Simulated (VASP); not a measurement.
# SrDy3Ru (P6/mmm) in VASP: single point with PBE

Aim: the single point of SrDy3Ru with PBE.

Program: VASP 6.6.1. These are calculated values, not measurements. Logs are shortened: lines on timing, memory, paths and dates and some standing lists are left out, and cuts for length are marked.

## (1) The cell of the first run

Symmetry: P6/mmm, No. 191, hexagonal system. The conventional cell has a = 6.799 Å, b = 6.799 Å, c = 4.714 Å, α = 90.00°, β = 90.00°, γ = 120.00°. Within 3.1 Å of Sr (site symmetry 6/mmm) lie 2 Ru at 2.36 Å. Within 4.5 Å of Dy (site symmetry mmm) lie 2 Sr at 3.40 Å and 4 Dy at 3.40 Å and 4 Ru at 4.14 Å. Within 3.1 Å of Ru (site symmetry 6/mmm) lie 2 Sr at 2.36 Å.

The cell was generated, and may not be a known phase.

## (2) Single point, PBE, collinear spin, ferromagnetic start

INCAR

```
PREC = Accurate
ENCUT = 500
EDIFF = 1E-6
ISMEAR = 0
SIGMA = 0.1
LREAL = False
LASPH = True
NELM = 200
ALGO = Normal
ISIF = 2
LWAVE = False
LCHARG = False
ISPIN = 2
MAGMOM = 0 0.18 0.18 0.18 0.54
LORBIT = 11
LMAXMIX = 6
GGA = PE
NBANDS = 38
GGA_COMPAT = False
```

KPOINTS

```
Automatic mesh
0
Gamma
  6 6 8
```

POSCAR

```
SrDy3Ru
1.0
    6.7993477074      0.0000000000      0.0000000000
   -3.3996738537      5.8884078438      0.0000000000
    0.0000000000      0.0000000000      4.7140520807
Sr Dy Ru
1 3 1
Direct
    0.0000000000      0.0000000000      0.5000000000
    0.5000000000      0.0000000000      0.5000000000
    0.0000000000      0.5000000000      0.5000000000
    0.5000000000      0.5000000000      0.5000000000
    0.0000000000      0.0000000000      0.0000000000
```

Potentials or basis: VASP PAW PBE potentials, release 64 (Sr_sv, Dy_3, Ru_pv), 4f in core.

Launch:

```console
> cat potpaw_PBE.64/Sr_sv/POTCAR potpaw_PBE.64/Dy_3/POTCAR potpaw_PBE.64/Ru_pv/POTCAR > POTCAR
> mpirun -np 1 vasp_std > vasp.out
```

OUTCAR:

```text
PREC = Accurate
   ENCUT = 500
   EDIFF = 1E-6
   ISMEAR = 0
   LREAL = False
   LASPH = True
   NELM = 200
   ISIF = 2
   ISPIN = 2
   LORBIT = 11
   GGA = PE

 ion  position               nearest neighbor table
   1  0.000  0.000  0.500-   5 2.36   5 2.36   2 3.40   2 3.40   4 3.40   3 3.40   3 3.40   4 3.40

   2  0.500  0.000  0.500-   1 3.40   1 3.40   4 3.40   4 3.40   3 3.40   3 3.40
   3  0.000  0.500  0.500-   4 3.40   4 3.40   1 3.40   1 3.40   2 3.40   2 3.40
   4  0.500  0.500  0.500-   3 3.40   3 3.40   1 3.40   2 3.40   2 3.40   1 3.40
   5  0.000  0.000  0.000-   1 2.36   1 2.36

  LATTYP: Found a hexagonal cell.
 ALAT       =     6.7993477074
 C/A-ratio  =     0.6933094590

  Lattice vectors:

 A1 = (   6.7993477074,   0.0000000000,   0.0000000000)
 A2 = (  -3.3996738537,   5.8884078438,   0.0000000000)
 A3 = (   0.0000000000,   0.0000000000,   4.7140520807)

Analysis of symmetry for initial positions (statically):
=====================================================================
 Subroutine PRICEL returns:
 Original cell was already a primitive cell.

 Routine SETGRP: Setting up the symmetry group for a
 hexagonal supercell.

 Subroutine GETGRP returns: Found 24 space group operations
 (whereof 24 operations were pure point group operations)
 out of a pool of 24 trial point group operations.

The static configuration has the point symmetry D_6h.

Analysis of symmetry for dynamics (positions and initial velocities):
=====================================================================
 Subroutine PRICEL returns:
 Original cell was already a primitive cell.

 Routine SETGRP: Setting up the symmetry group for a
 hexagonal supercell.

 Subroutine GETGRP returns: Found 24 space group operations
 (whereof 24 operations were pure point group operations)
 out of a pool of 24 trial point group operations.

The dynamic configuration has the point symmetry D_6h.

Analysis of structural, dynamic, and magnetic symmetry:
=====================================================================
 Subroutine PRICEL returns:
 Original cell was already a primitive cell.

 Routine SETGRP: Setting up the symmetry group for a
 hexagonal supercell.

 Subroutine GETGRP returns: Found 24 space group operations
 (whereof 24 operations were pure point group operations)
 out of a pool of 24 trial point group operations.

The overall configuration has the point symmetry D_6h.

 Subroutine INISYM returns: Found 24 space group operations
 (whereof 24 operations are pure point group operations),
 and found     1 'primitive' translations

----------------------------------------------------------------------------------------

                                     Primitive cell

  volume of cell :     188.7381

  direct lattice vectors                    reciprocal lattice vectors
     6.799347707  0.000000000  0.000000000     0.147072932  0.084912597  0.000000000
    -3.399673854  5.888407844  0.000000000     0.000000000  0.169825193  0.000000000
     0.000000000  0.000000000  4.714052081     0.000000000  0.000000000  0.212131725

  length of vectors
     6.799347707  6.799347707  4.714052081     0.169825193  0.169825193  0.212131725

  position of ions in fractional coordinates (direct lattice)
     0.000000000  0.000000000  0.500000000
     0.500000000  0.000000000  0.500000000
     0.000000000  0.500000000  0.500000000
     0.500000000  0.500000000  0.500000000
     0.000000000  0.000000000  0.000000000

  ion indices of the primitive-cell ions
   primitive index   ion index
                 1           1
                 2           2
                 3           3
                 4           4
                 5           5

----------------------------------------------------------------------------------------

 KPOINTS: Automatic mesh

Automatic generation of k-mesh.
 Grid dimensions read from file:
 generate k-points for:    6    6    8

 Generating k-lattice:

  Cartesian coordinates                     Fractional coordinates (reciprocal lattice)
     0.024512155  0.014152099  0.000000000     0.166666667  0.000000000  0.000000000
     0.000000000  0.028304199  0.000000000     0.000000000  0.166666667  0.000000000
     0.000000000  0.000000000  0.026516466     0.000000000  0.000000000  0.125000000

  Length of vectors
     0.028304199  0.028304199  0.026516466

  Shift w.r.t. Gamma in fractional coordinates (k-lattice)
     0.000000000  0.000000000  0.000000000

 Subroutine IBZKPT returns following result:
 ===========================================

 Found     35 irreducible k-points:

 Following reciprocal coordinates:
            Coordinates               Weight
  0.000000  0.000000  0.000000      1.000000
  0.166667  0.000000  0.000000      6.000000
  0.333333 -0.000000  0.000000      6.000000
  0.500000 -0.000000  0.000000      3.000000
  0.166667  0.166667  0.000000      6.000000
  0.333333  0.166667  0.000000     12.000000
[... 16 lines left out ...]
  0.166667  0.000000  0.375000     12.000000
  0.333333 -0.000000  0.375000     12.000000
 [... further k-points ...]
   k-points           NKPTS =     35   k-points in BZ     NKDIM =     35   number of bands    NBANDS=     38
   number of dos      NEDOS =    301   number of ions     NIONS =      5
   total plane-waves  NPLWV =  90000
   dimension x,y,z NGX =    50 NGY =   50 NGZ =   36
   dimension x,y,z NGXF=   100 NGYF=  100 NGZF=   72
   ions per type =               1   3   1
   NGX,Y,Z   is equivalent  to a cutoff of  12.23, 12.23, 12.70 a.u.
   NGXF,Y,Z  is equivalent  to a cutoff of  24.45, 24.45, 25.39 a.u.
 SYSTEM =  unknown system
   PREC   = accura    normal or accurate (medium, high low for compatibility)
   ISTART =      0    job   : 0-new  1-cont  2-samecut
   ICHARG =      2    charge: 1-file 2-atom 10-const
   ISPIN  =      2    spin polarized calculation?
   LNONCOLLINEAR =      F non collinear calculations
   LSORBIT =      F    spin-orbit coupling
   LASPH  =      T    aspherical Exc in radial PAW
   ENCUT  =  500.0 eV  36.75 Ry    6.06 a.u.  12.40 12.40  8.59*2*pi/ulx,y,z
   NELM   =    200;   NELMIN=  2; NELMDL= -5     # of ELM steps
   EDIFF  = 0.1E-05   stopping-criterion for ELM
   LREAL  =      F    real-space projection
   EDIFFG = 0.1E-04   stopping-criterion for IOM
   NSW    =      0    number of steps for IOM
   IBRION =     -1    ionic relax: 0-MD 1-quasi-New 2-CG
   NFREE  =      0    steps in history (QN), initial steepest desc. (CG)
   ISIF   =      2    stress and relaxation
   ISYM   =      2    0-nonsym 1-usesym 2-fastsym
   POTIM  = 0.5000    time-step for ionic-motion
   TEBEG  =    0.0;   TEEND  =   0.0 temperature during run
   PSTRESS=    0.0 pullay stress
   NELECT =      51.0000    total number of electrons
   NUPDOWN=      -1.0000    fix difference up-down
   EMIN   =  10.00;   EMAX   =-10.00  energy-range for DOS
   EFERMI =   0.00;   METHOD = LEGACY
   ISMEAR =     0;   SIGMA  =   0.10  broadening in eV -4-tet -1-fermi 0-gaus
   EFERMI_NEDOS =   21; number of points for ismear=-14 and -15
   IALGO  =     38    algorithm
   IMIX   =      4    mixing-type and parameters
     AMIX     =   0.40;   BMIX     =  1.00
     AMIX_MAG =   1.60;   BMIX_MAG =  1.00
  volume/ion in A,a.u.               =      37.75       254.73
  Fermi-wavevector in a.u.,A,eV,Ry     =   1.058388  2.000064 15.241055  1.120186
  Thomas-Fermi vector in A             =   2.193696
   LORBIT       =     11    0 simple, 1 ext, 2 COOP (PROOUT), +10 PAW based schemes
   GGA     = PE    functional components
   LHFCALC =     F    Hartree Fock is set to
   AEXX    =    0.0000 exact exchange contribution
   IVDW    =     0    specifies the selected vdW correction
   LEPSILON=     F    determine dielectric tensor
   LRPA    =     F    only Hartree local field effects (RPA)
 spin polarized calculation
 Gauss-broadening in eV      SIGMA  =   0.10
  energy-cutoff  :      500.00
  volume of cell :      188.74
 maximum number of plane-waves:      4829
 NGX is ok and might be reduce to    50

 number of electron      51.0000000 magnetization       0.0018580

 number of electron      51.0000000 magnetization      -0.0153274

 Free energy of the ion-electron system (eV)
  ---------------------------------------------------
  ext. energy  EPLUGINS =         0.00000000
  ---------------------------------------------------
  free energy    TOTEN  =       -16.86266063 eV

  energy without entropy =      -16.81044860  energy(sigma->0) =      -16.83655461

 E-fermi :   2.0867     XC(G=0):  -8.7232

 val. band max:        2.0804644923   @ k =   0.1667   0.0000   0.0000
 cond. band min:       2.0996623120   @ k =   0.3333   0.3333   0.3750
 fundamental gap:      0.0191978197
 Fermi energy:         2.0866772677

 spin component 1

 k-point     1 :       0.0000    0.0000    0.0000
  band No.  band energies     occupation
      1     -39.8813      1.00000
      2     -39.3144      1.00000
      3     -39.3144      1.00000
      4     -32.2751      1.00000
      5     -22.2567      1.00000
      6     -22.1145      1.00000
[... 949 lines left out ...]
     36       4.7452      0.00000
     37       4.9796      0.00000

 [... further k-points ...]

 spin component 2

 k-point     1 :       0.0000    0.0000    0.0000
  band No.  band energies     occupation
      1     -39.8870      1.00000
      2     -39.3285      1.00000
      3     -39.3285      1.00000
      4     -32.2748      1.00000
      5     -22.2571      1.00000
      6     -22.1149      1.00000
[... 949 lines left out ...]
     36       4.7453      0.00000
     37       4.9904      0.00000

 [... further k-points ...]

 [bands above 37 left out]

------------------------ aborting loop because EDIFF is reached ----------------------------------------

  FORCE on cell =-STRESS in cart. coord.  units (eV):
  Direction    XX          YY          ZZ          XY          YZ          ZX
  --------------------------------------------------------------------------------------
  -------------------------------------------------------------------------------------
  Total        0.1448763      0.1448763      1.0765199      0.0000000      0.0000000     -0.0000000
  in kB        1.2298393      1.2298393      9.1384623      0.0000000      0.0000000     -0.0000000
  external PRESSURE =       3.8660470 kB  Pullay stress =       0.0000000 kB

 VOLUME and BASIS-vectors are now :
 -----------------------------------------------------------------------------
  energy-cutoff  :      500.00
  volume of cell :      188.74
      direct lattice vectors                 reciprocal lattice vectors
     6.799347707  0.000000000  0.000000000     0.147072932  0.084912597  0.000000000
    -3.399673854  5.888407844  0.000000000     0.000000000  0.169825193  0.000000000
     0.000000000  0.000000000  4.714052081     0.000000000  0.000000000  0.212131725

 POSITION                                       TOTAL-FORCE (eV/Angst)
 -----------------------------------------------------------------------------------
      0.00000      0.00000      2.35703         0.000000      0.000000      0.000000
      3.39967      0.00000      2.35703         0.000000      0.000000      0.000000
     -1.69984      2.94420      2.35703        -0.000000      0.000000      0.000000
      1.69984      2.94420      2.35703        -0.000000      0.000000      0.000000
      0.00000      0.00000      0.00000         0.000000      0.000000      0.000000
 -----------------------------------------------------------------------------------
    total drift:                                0.000000      0.000000      0.000000

  FREE ENERGIE OF THE ION-ELECTRON SYSTEM (eV)
  ---------------------------------------------------
  free  energy   TOTEN  =       -16.8626606300 eV

  energy  without entropy=      -16.8104485953  energy(sigma->0) =      -16.83655461

 total charge

# of ion       s       p       d       tot
------------------------------------------
    1        2.096   5.700   0.721   8.516
    2        0.443   6.239   0.975   7.658
    3        0.443   6.239   0.975   7.658
    4        0.443   6.239   0.975   7.658
    5        0.232   6.066   6.341  12.639
--------------------------------------------------
tot          3.657  30.484   9.988  44.129

 magnetization (x)

# of ion       s       p       d       tot
------------------------------------------
    1        0.000   0.000   0.001   0.001
    2       -0.000   0.000  -0.000  -0.000
    3       -0.000   0.000  -0.000  -0.000
    4       -0.000   0.000  -0.000  -0.000
    5       -0.000  -0.000  -0.015  -0.015
--------------------------------------------------
tot         -0.000   0.000  -0.016  -0.016
```

Wall time 10 min (1 thread of Intel Xeon Platinum 8259CL at 2.50GHz (Skylake/Cascade Lake), shared host); peak memory 0.59 GiB.

Results:

- Free energy: -16.8627 eV
- Pressure: 0.4 GPa
- Net moment: -0.02 μB per cell
- Valence electrons inside the program's atomic spheres: Sr 8.52; Dy 7.66; Ru 12.64

Stress tensor (GPa, compression positive):
```
0.12 0.00 0.00
0.00 0.12 0.00
0.00 0.00 0.91
```

Levels at points of the mesh, in eV from the Fermi level:
Spin up:
| k point | band 21 | band 22 | band 23 | band 24 | band 25 | band 26 | band 27 | band 28 | band 29 | band 30 |
| --- | --- | --- | --- | --- | --- | --- | --- | --- | --- | --- |
| (0.00, 0.00, 0.00) | -1.76 | -1.76 | -1.49 | -0.24 | 0.04 | 0.04 | 0.34 | 1.43 | 1.43 | 1.47 |
| (0.50, 0.00, 0.00) | -2.04 | -0.89 | -0.80 | -0.36 | 0.05 | 0.10 | 0.12 | 0.83 | 0.84 | 1.06 |
| (0.00, 0.00, 0.50) | -1.06 | -0.84 | -0.84 | -0.67 | -0.56 | -0.56 | -0.50 | -0.50 | 1.11 | 2.39 |
| (0.50, 0.00, 0.50) | -0.92 | -0.76 | -0.60 | -0.59 | -0.17 | 0.26 | 0.38 | 0.65 | 0.73 | 1.04 |
Spin down:
```tsv
k point	band 23	band 24	band 25	band 26	band 27	band 28
(0.00, 0.00, 0.00)	-1.49	-0.25	0.03	0.03	0.34	1.43
(0.50, 0.00, 0.00)	-0.81	-0.36	0.05	0.10	0.12	0.83
(0.00, 0.00, 0.50)	-0.85	-0.67	-0.56	-0.56	-0.52	-0.52
(0.50, 0.00, 0.50)	-0.61	-0.60	-0.16	0.26	0.38	0.65
```

Caveat: the magnetic or orbital state may not be the lowest; the moments typed at the start vanished in this run; spin-orbit coupling is left out, which moves the levels of the heavy elements; the 4f electrons are frozen in the core, so they carry no moment and show no levels.
